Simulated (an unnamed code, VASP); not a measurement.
## Mn2RuSe4: VASP beside the unnamed code

```
Mn Ru Se
1.0
     4.70991    0.00000    0.00000
    -2.35496    4.07890    0.00000
     0.00000    0.00000    7.80755
Mn Ru Se
2 1 4
Cartesian
  0.0000 0.0000 6.4205
  0.0000 0.0000 1.3871
  0.0000 0.0000 3.9038
  0.0000 2.7193 5.5155
  0.0000 2.7193 2.2921
  2.3550 1.3596 2.2921
  2.3550 1.3596 5.5155
```

Alike in both runs: functional PBE; k mesh 3 × 3 × 2; occupations gaussian, width 0.15 eV; collinear spin.

The unnamed code relaxed the structure, and its values are those at the end. VASP's run is a single point on that final structure, the one shown.

```csv
,VASP,unnamed code
version,VASP 6.6.1,unnamed code
potentials or method,"VASP PAW PBE potentials, release 64 (Mn_pv, Ru_pv, Se)","scalar-relativistic, plane waves, PAW"
plane-wave cutoff (eV),520,420
valence electrons in the cell,64,110
```

```tsv
	VASP	unnamed code	unnamed code less VASP
gap on the k mesh at the Fermi level (eV)	none	none	-
pressure (GPa)	0.1	0.1	-0.05
rms of the force components (eV/Å)	0.015	0.015	-0.0006
net moment per atom (μB)	1.39	1.39	-0.001
size of the moment on the site where the two differ most (μB)	1.33	1.21	-0.116
```

Site moments also hang on the region over which each program counts them. A gap of «none» marks a metal or a gap that the smearing closes. VASP's potentials hold 64 valence electrons a cell and the unnamed code's 110, so a difference there can come from the potentials and not from the codes.

The k mesh is coarse, so the values compare programs but aren't converged.

Run times:

|  | VASP | unnamed code |
| --- | --- | --- |
| wall time | not given | 241 s |
| run on | 1 core | 1 thread |
| processor | Intel Xeon 6975P-C (Granite Rapids) | Intel Xeon at 2.5 GHz (Skylake/Cascade Lake) |
| launch command | `mpirun -np 1 vasp_std > vasp.out` | `dft run input.yaml --threads 1 --pin off --max-ram 2560MiB --backend cpu --events-out ev --progress --plain --runs-dir out` |

Each run was timed once on a shared host, so it is rough. The unnamed code's time covers its whole relaxation, of 8 steps. The unnamed code was a development build. These times show the scale of the cost.
